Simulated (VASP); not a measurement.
# Cu (I4/mmm) in VASP: a series of runs, part 2 of 2

VASP 6.6.1.

## 3. Relaxation of cell and atoms, PBE0

This run uses another cell than the first one, of 11.46 Å³/atom.

POSCAR reads:

```
Cu
1.0
   -1.4427933200      1.4427933200      1.3760814500
    1.4427933200     -1.4427933200      1.3760814500
    1.4427933200      1.4427933200     -1.3760814500
Cu
1
Direct
    0.0000000000      0.0000000000      0.0000000000
```

INCAR.step1 reads:

```
SYSTEM = Cu
ALGO = Normal ; EDIFF = 1E-5
ENCUT = 600 ; GGA = PE
ISMEAR = -1 ; LASPH = .True.
LCHARG = .False. ; LREAL = .False.
LWAVE = .True. ; NBANDS = 12
NELM = 60 ; PREC = Accurate
SIGMA = 0.05
```

INCAR.step2 reads:

```
SYSTEM = Cu
AEXX = 0.25 ; ALGO = Normal
EDIFF = 1E-6 ; EDIFFG = -0.01
ENCUT = 600 ; GGA = PE
IBRION = 2 ; ISIF = 3
ISMEAR = -1 ; ISTART = 1
LASPH = .True. ; LCHARG = .False.
LHFCALC = .True. ; LREAL = .False.
LWAVE = .False. ; NELM = 60
NSW = 60 ; PREC = Accurate
PRECFOCK = Normal ; SIGMA = 0.05
```

KPOINTS reads:

```
k-points
0
Gamma
  7 7 7
  0 0 0
```

Potentials or basis: VASP PAW PBE potentials, release 64 (Cu).

Launch:

```console
cat potpaw_PBE.64/Cu/POTCAR > POTCAR
cp INCAR.step1 INCAR
mpirun -np 1 vasp_std > vasp.out
cp INCAR.step2 INCAR
mpirun -np 1 vasp_std > vasp.out
```

OUTCAR:

```text
SYSTEM = Cu
   AEXX = 0.25
   EDIFF = 1E-6
   EDIFFG = -0.01
   ENCUT = 600
   GGA = PE
   IBRION = 2
   ISIF = 3
   ISMEAR = -1
   ISTART = 1
   LASPH = .True.
   LHFCALC = .True.
   LREAL = .False.
   NELM = 60
   NSW = 60
   PREC = Accurate
   PRECFOCK = Normal

 ion  position               nearest neighbor table
   1  0.000  0.000  0.000-

  LATTYP: Found a body centered tetragonal cell.
 ALAT       =     2.8855866400
 C/A-ratio  =     0.9537620052

  Lattice vectors:

 A1 = (  -1.4427933200,   1.4427933200,   1.3760814500)
 A2 = (   1.4427933200,  -1.4427933200,   1.3760814500)
 A3 = (   1.4427933200,   1.4427933200,  -1.3760814500)

Analysis of symmetry for initial positions (statically):
[... 576 lines left out ...]

  energy  without entropy=       -3.8606507811  energy(sigma->0) =       -3.86137886

[... ionic steps 4 to 10 ...]

--------------------------------------- Ionic step       11  -------------------------------------------

 number of electron      10.9999994 magnetization

------------------------ aborting loop because EDIFF is reached ----------------------------------------
[... 65 lines left out ...]
--------------------------------------- Ionic step       13  -------------------------------------------

 number of electron      10.9999994 magnetization

 Free energy of the ion-electron system (eV)
  ---------------------------------------------------
  ext. energy  EPLUGINS =         0.00000000
  ---------------------------------------------------
  free energy    TOTEN  =        -3.87728737 eV

  energy without entropy =       -3.87561955  energy(sigma->0) =       -3.87645346

 E-fermi :   6.4006     XC(G=0):  -9.8066

 val. band max:        6.3871749587   @ k =  -0.4286   0.4286   0.1429
 cond. band min:       7.3192927735   @ k =  -0.1429   0.4286   0.1429
 fundamental gap:      0.9321178148
 Fermi energy:         6.4006212194

 k-point     1 :       0.0000    0.0000    0.0000
  band No.  band energies     occupation
      1      -3.5277      2.00000
      2       1.8832      2.00000
      3       2.4312      2.00000
      4       2.4312      2.00000
      5       2.8199      2.00000
      6       3.3915      2.00000
      7      31.6379      0.00000
      8      31.6379      0.00000
      9      35.9177      0.00000
[... 304 lines left out ...]
  FREE ENERGIE OF THE ION-ELECTRON SYSTEM (eV)
  ---------------------------------------------------
  free  energy   TOTEN  =        -3.8772873674 eV

  energy  without entropy=       -3.8756195519  energy(sigma->0) =       -3.87645346

 reached required accuracy - stopping structural energy minimisation
```

OUTCAR.step1:

```text
SYSTEM = Cu
   EDIFF = 1E-5
   ENCUT = 600
   GGA = PE
   ISMEAR = -1
   LASPH = .True.
   LREAL = .False.
[... 576 lines left out ...]
 -----------------------------------------------------------------------------------
      0.00000      0.00000      0.00000        -0.000000     -0.000000     -0.000000
 -----------------------------------------------------------------------------------
    total drift:                                0.000000     -0.000000      0.000000

  FREE ENERGIE OF THE ION-ELECTRON SYSTEM (eV)
  ---------------------------------------------------
  free  energy   TOTEN  =        -3.6918585986 eV

  energy  without entropy=       -3.6876388384  energy(sigma->0) =       -3.68974872
```

OSZICAR.step1:

```text
N       E                     dE             d eps       ncg     rms          rms(c)
DAV:   1     0.464518400682E+02    0.46452E+02   -0.58672E+03  1052   0.172E+03
DAV:   2    -0.302726365877E+01   -0.49479E+02   -0.45856E+02  1008   0.215E+02
DAV:   3    -0.457457761942E+01   -0.15473E+01   -0.15274E+01  1112   0.426E+01
DAV:   4    -0.458471417879E+01   -0.10137E-01   -0.10135E-01  1100   0.313E+00
DAV:   5    -0.458479610725E+01   -0.81928E-04   -0.81927E-04  1100   0.293E-01    0.758E+00
DAV:   6    -0.403232077133E+01    0.55248E+00   -0.13388E+01  1108   0.709E+01    0.363E+00
DAV:   7    -0.370551703431E+01    0.32680E+00   -0.20435E+00  1124   0.277E+01    0.617E-01
DAV:   8    -0.369307828237E+01    0.12439E-01   -0.44844E-03  1240   0.821E-01    0.262E-01
DAV:   9    -0.369185617815E+01    0.12221E-02   -0.72580E-03  1208   0.150E+00    0.289E-02
DAV:  10    -0.369185859865E+01   -0.24205E-05   -0.36892E-05  1044   0.111E-01
   1 F= -.36918586E+01 E0= -.36897487E+01  d E =-.421976E-02
```

Run time: 1.9 h. Hardware: 1 thread of Intel Xeon 6975P-C (Granite Rapids), shared host; peak memory 0.15 GiB.

Results:

| Quantity | Value |
| --- | --- |
| Free energy | -3.8773 eV |
| Relaxed volume | 12.09 Å³/atom |
| Relaxed cell | a = 2.514 Å, b = 2.514 Å, c = 2.514 Å, α = 106.01°, β = 106.01°, γ = 116.63° |
| Space group after relaxing (to 0.1 Å) | I4/mmm (No. 139) |
| Energy gained by relaxing | 32.8 meV/atom |
| Ionic steps | 13 |
| Pressure after relaxing | -0.1 GPa |
| Band gap on the k mesh | zero (an odd number of electrons rules out a gap without spin polarisation) |

The path:
| step | energy change (eV) | largest force (eV/Å) | pressure (GPa) | volume (Å³) |
| --- | --- | --- | --- | --- |
| 1 | 0.0000 | 0.0000 | 7.23 | 11.46 |
| 2 | -0.0165 | 0.0000 | -2.67 | 12.34 |
| 3 | -0.0176 | 0.0000 | -0.56 | 12.15 |
| 4 | -0.0232 | 0.0000 | -0.56 | 12.13 |
| 5 | -0.0323 | 0.0000 | 0.25 | 12.05 |
| 6 | -0.0326 | 0.0000 | 0.71 | 12.02 |
| 7 | -0.0327 | 0.0000 | 0.54 | 12.03 |
| 8 | -0.0326 | 0.0000 | 0.35 | 12.04 |
| 9 | -0.0327 | 0.0000 | 0.52 | 12.03 |
| 10 | -0.0327 | 0.0000 | 0.57 | 12.03 |
| 11 | -0.0326 | 0.0000 | -0.90 | 12.15 |
| 12 | -0.0328 | 0.0000 | 0.17 | 12.08 |
| 13 | -0.0328 | 0.0000 | -0.07 | 12.09 |

Final structure:
```
Cu
1.0
    -1.51273    1.51273    1.32038
     1.51273   -1.51273    1.32038
     1.51273    1.51273   -1.32038
Cu
1
Direct
  0.00000 0.00000 0.00000
```

Caveat: the k points lie up to 0.45 Å⁻¹ apart in the final cell, too coarse for converged energies and pressures of a metal; the PAW data sets were made with another functional, which shifts forces and pressure a little.

## 4. Single point, RPBE, non-collinear spin, typed start, spin-orbit coupling

This run uses another cell than the first one, of 11.46 Å³/atom.

INCAR reads:

```
PREC = Accurate ; ENCUT = 820
EDIFF = 1E-6 ; ISMEAR = 0
SIGMA = 0.01 ; LREAL = F
LASPH = T ; NELM = 200
ALGO = Normal ; ISIF = 2
LWAVE = F ; LCHARG = T
MAGMOM = 0 0 -0.05 ; LORBIT = 11
LSORBIT = T ; GGA_COMPAT = F
LORBMOM = T ; LMAXMIX = 4
GGA = RP ; LVHAR = T
NBANDS = 30
```

KPOINTS reads:

```
regular mesh
0
Gamma
  13 13 13
```

POSCAR is that of step 3.

Potentials or basis: VASP PAW PBE potentials, release 64 (Cu_sv_GW).

Launch:

```console
cat potpaw_PBE.64/Cu_sv_GW/POTCAR > POTCAR
mpirun -np 1 vasp_ncl > vasp.out
```

OUTCAR:

```text
PREC = Accurate
   ENCUT = 820
   EDIFF = 1E-6
   ISMEAR = 0
   LREAL = F
   LASPH = T
   NELM = 200
   ISIF = 2
   LORBIT = 11
   LSORBIT = T
   GGA = RP

 ion  position               nearest neighbor table
   1  0.000  0.000  0.000-

  LATTYP: Found a body centered tetragonal cell.
 ALAT       =     2.8855866400
 C/A-ratio  =     0.9537620052

  Lattice vectors:

 A1 = (  -1.4427933200,   1.4427933200,   1.3760814500)
 A2 = (   1.4427933200,  -1.4427933200,   1.3760814500)
 A3 = (   1.4427933200,   1.4427933200,  -1.3760814500)

Analysis of symmetry for initial positions (statically):
=====================================================================
 Subroutine PRICEL returns:
 Original cell was already a primitive cell.

 Routine SETGRP: Setting up the symmetry group for a
 body centered tetragonal supercell.

 Subroutine GETGRP returns: Found 16 space group operations
 (whereof 16 operations were pure point group operations)
 out of a pool of 16 trial point group operations.

The static configuration has the point symmetry D_4h.

Analysis of symmetry for dynamics (positions and initial velocities):
=====================================================================
 Subroutine PRICEL returns:
 Original cell was already a primitive cell.

 Routine SETGRP: Setting up the symmetry group for a
 body centered tetragonal supercell.

 Subroutine GETGRP returns: Found 16 space group operations
 (whereof 16 operations were pure point group operations)
 out of a pool of 16 trial point group operations.

The dynamic configuration has the point symmetry D_4h.

Analysis of structural, dynamic, and magnetic symmetry:
=====================================================================
 Subroutine PRICEL returns:
 Original cell was already a primitive cell.

 Routine SETGRP: Setting up the symmetry group for a
 body centered tetragonal supercell.

[... 962 lines left out ...]
 VOLUME and BASIS-vectors are now :
 -----------------------------------------------------------------------------
  energy-cutoff  :      820.00
  volume of cell :       11.46
      direct lattice vectors                 reciprocal lattice vectors
    -1.442793320  1.442793320  1.376081450     0.000000000  0.346549983  0.363350585
     1.442793320 -1.442793320  1.376081450     0.346549983  0.000000000  0.363350585
     1.442793320  1.442793320 -1.376081450     0.346549983  0.346549983  0.000000000

 POSITION                                       TOTAL-FORCE (eV/Angst)
 -----------------------------------------------------------------------------------
      0.00000      0.00000      0.00000         0.000000      0.000000      0.000000
 -----------------------------------------------------------------------------------
    total drift:                                0.000000      0.000000      0.000000

  FREE ENERGIE OF THE ION-ELECTRON SYSTEM (eV)
  ---------------------------------------------------
  free  energy   TOTEN  =        -3.3147131346 eV

  energy  without entropy=       -3.3146783899  energy(sigma->0) =       -3.31469576

 orbital moment (x)

 # of ion     p       d       f       tot
 ------------------------------------------------
  1        -0.000   0.000  -0.000  -0.000
 ------------------------------------------------
           -0.000   0.000  -0.000  -0.000

 orbital moment (y)

 # of ion     p       d       f       tot
 ------------------------------------------------
  1        -0.000   0.000  -0.000  -0.000
 ------------------------------------------------
           -0.000   0.000  -0.000  -0.000

 orbital moment (z)

 # of ion     p       d       f       tot
 ------------------------------------------------
  1        -0.000  -0.000   0.000  -0.000
 ------------------------------------------------
           -0.000  -0.000   0.000  -0.000

 Spin-Orbit-Coupling matrix elements

 Ion:    1  E_soc:     -0.1309009
 l=   1
     0.0000000    -0.0193641    -0.0193626
    -0.0193641     0.0000000    -0.0193641
    -0.0193626    -0.0193641     0.0000000
 l=   2
     0.0000000    -0.0004748     0.0000000    -0.0004748    -0.0019860
    -0.0004748     0.0000000    -0.0014848    -0.0004742    -0.0004901
     0.0000000    -0.0014848     0.0000000    -0.0014848     0.0000000
    -0.0004748    -0.0004742    -0.0014848     0.0000000    -0.0004901
    -0.0019860    -0.0004901     0.0000000    -0.0004901     0.0000000
 l=   3
     0.0000000    -0.0000000     0.0000000     0.0000000     0.0000000    -0.0000000    -0.0000000
    -0.0000000     0.0000000    -0.0000000     0.0000000    -0.0000000    -0.0000000    -0.0000000
     0.0000000    -0.0000000     0.0000000    -0.0000000    -0.0000000    -0.0000000     0.0000000
     0.0000000     0.0000000    -0.0000000     0.0000000    -0.0000000     0.0000000     0.0000000
     0.0000000    -0.0000000    -0.0000000    -0.0000000     0.0000000    -0.0000000     0.0000000
    -0.0000000    -0.0000000    -0.0000000     0.0000000    -0.0000000     0.0000000    -0.0000000
    -0.0000000    -0.0000000     0.0000000     0.0000000     0.0000000    -0.0000000     0.0000000

 total charge

# of ion       s       p       d       f       tot
--------------------------------------------------
    1        2.296   6.407   8.892   0.004  17.599

 magnetization (x)

# of ion       s       p       d       f       tot
--------------------------------------------------
    1       -0.000   0.000   0.000   0.000   0.000

 magnetization (y)

# of ion       s       p       d       f       tot
--------------------------------------------------
    1        0.000   0.000   0.000   0.000   0.000

 magnetization (z)

# of ion       s       p       d       f       tot
--------------------------------------------------
    1       -0.000   0.000  -0.000   0.000  -0.000
```

stdout:

```text
POSCAR found type information on POSCAR Cu
 POSCAR found :  1 types and       1 ions
 scaLAPACK will be used
 -----------------------------------------------------------------------------
|                                                                             |
|                                                                             |
|     You enforced a specific xc type in the INCAR file but a different       |
|     I HOPE YOU KNOW WHAT YOU ARE DOING!                                     |
|                                                                             |
 -----------------------------------------------------------------------------

 LDA part: xc-table for (Slater+PW92), standard interpolation
 POSCAR, INCAR and KPOINTS ok, starting setup
 FFT: planning ... GRIDC
 FFT: planning ... GRID_SOFT
 FFT: planning ... GRID
 WAVECAR not read
 entering main loop
```

Wall time 2.6 min (1 thread of Intel Xeon 6975P-C (Granite Rapids), shared host); peak memory 0.44 GiB.

Results:

- Free energy: -3.3147 eV
- Pressure: 10.6 GPa
- Net moment: 0.00 μB per cell
- Valence electrons inside the program's atomic spheres: Cu 17.60

Stress tensor (GPa, compression positive):
```
10.44  0.00  0.00
 0.00 10.44  0.00
 0.00  0.00 10.83
```

Moments on the atoms (μB; x, y, z):
```
Cu  0.00 0.00 0.00
```

Caveat: the cell stands under pressure; the PAW data sets were made with another functional, which shifts forces and pressure a little.

## 5. Overview

```tsv
task	level	potentials or basis	spin	cell	k mesh	cutoff (eV)	smearing	grid for exact exchange (PRECFOCK)	share of exact exchange	gap on the mesh (eV)	pressure (GPa)
single point	revPBE	VASP PAW PBE potentials, release 64 (Cu_sv_GW)	off	a = 2.523 Å, angles 107.8, 107.8, 113.0°, 1 atom	13 × 13 × 13	820	fermi-dirac 0.05 eV	-	-	none	-0.3
relaxation of cell and atoms	PBE0	VASP PAW PBE potentials, release 64 (Cu)	off	relaxed from a = 2.461 Å, angles 108.2, 108.2, 112.0°, 1 atom	7 × 7 × 7	600	fermi-dirac 0.05 eV	Normal	0.25	none	-0.1
single point	RPBE	VASP PAW PBE potentials, release 64 (Cu_sv_GW)	non-collinear, typed start, SOC	a = 2.461 Å, angles 108.2, 108.2, 112.0°, 1 atom	13 × 13 × 13	820	gaussian 0.01 eV	-	-	-	10.6
```

Caveats: some runs use coarse meshes; the PAW data sets were made with another functional, which shifts forces and pressure a little; the cell stands under pressure (at least some runs).

Total energies depend on the potentials used, so only differences within one code and one set of settings carry meaning.

The gap in the log of VASP goes by the Fermi energy; the results here count the filled bands.